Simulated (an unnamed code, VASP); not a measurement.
## One calculation of LiGeH3, two programs

Contents of INCAR:

```
ALGO = Normal
EDIFF = 1E-6
EDIFFG = -0.04
ENCUT = 600
GGA = PE
IBRION = 2
ISIF = 3
ISMEAR = 0
LASPH = True
LCHARG = False
LREAL = False
LWAVE = False
NELM = 100
NSW = 90
PREC = Accurate
SIGMA = 0.1
```

The input KPOINTS:

```
k-points
0
Gamma
  6 6 6
```

POSCAR

```
LiGeH3
1.0
    2.6402787600      1.5243656500      2.2509222800
   -2.6402787600      1.5243656500      2.2509222800
    0.0000000000     -3.0487313000      2.2509222800
Li Ge H
1 1 3
Direct
    0.5000000000      0.5000000000      0.5000000000
    0.0000000000      0.0000000000      0.0000000000
    0.0000000000      0.5000000000      0.5000000000
    0.5000000000      0.0000000000      0.5000000000
    0.5000000000      0.5000000000      0.0000000000
```

Input for the unnamed code:

```yaml
crystal:
  lattice:
    - [2.64027876, 1.52436565, 2.25092228]
    - [-2.64027876, 1.52436565, 2.25092228]
    - [0.0, -3.0487313, 2.25092228]
  atoms:
    - { symbol: Li, position: [0.5, 0.5, 0.5] }
    - { symbol: Ge, position: [0.0, 0.0, 0.0] }
    - { symbol: H, position: [0.0, 0.5, 0.5] }
    - { symbol: H, position: [0.5, 0.0, 0.5] }
    - { symbol: H, position: [0.5, 0.5, 0.0] }
basis:
  ecutwfc: 420
kpoints:
  mp_grid: { grid: [6, 6, 6] }
hamiltonian:
  xc: pbe
scf:
  occupations: { method: gaussian, width: 0.1 }
  lower_state_search: "off"
output:
  forces: true
  stress: true
  eigenvalues: true
relax:
  adjacent_minimum: "off"
  f_tol: 0.04
  max_steps: 70
  cell: { stress_tol: 0.4 }
```

Alike in both runs: task relaxation of cell and atoms; functional PBE; k mesh 6 × 6 × 6; occupations gaussian, width 0.1 eV; no spin polarisation.

|  | VASP | unnamed code |
| --- | --- | --- |
| version | VASP 6.6.1 | unnamed code |
| potentials or method | VASP PAW PBE potentials, release 64 (Li_sv, Ge_d, H) | scalar-relativistic, plane waves, PAW |
| plane-wave cutoff (eV) | 600 | 420 |
| valence electrons in the cell | 20 | 20 |

|  | VASP | unnamed code | unnamed code less VASP |
| --- | --- | --- | --- |
| gap on the k mesh at the Fermi level, each at its own relaxed structure (eV) | none | none | - |
| relaxed volume (Å³/atom) | 8.39 | 8.47 | +0.081 |
| relaxed length of the cell vector where the two differ most in proportion (Å) | 3.476 | 3.486 | +0.0106 |

A gap of «none» marks a metal or a gap that the smearing closes.

Noted on VASP's run: the cutoff is under 1.25 times that of the potentials, so the pressure is a little rough; the volume moved by over 15 %.

Wall times: PBE cell relaxation in the unnamed code, 9.6 s on one thread of Arm Neoverse V1. Each time covers all that its run computed. The hosts were shared, so the times are rough. The unnamed code was a development build.
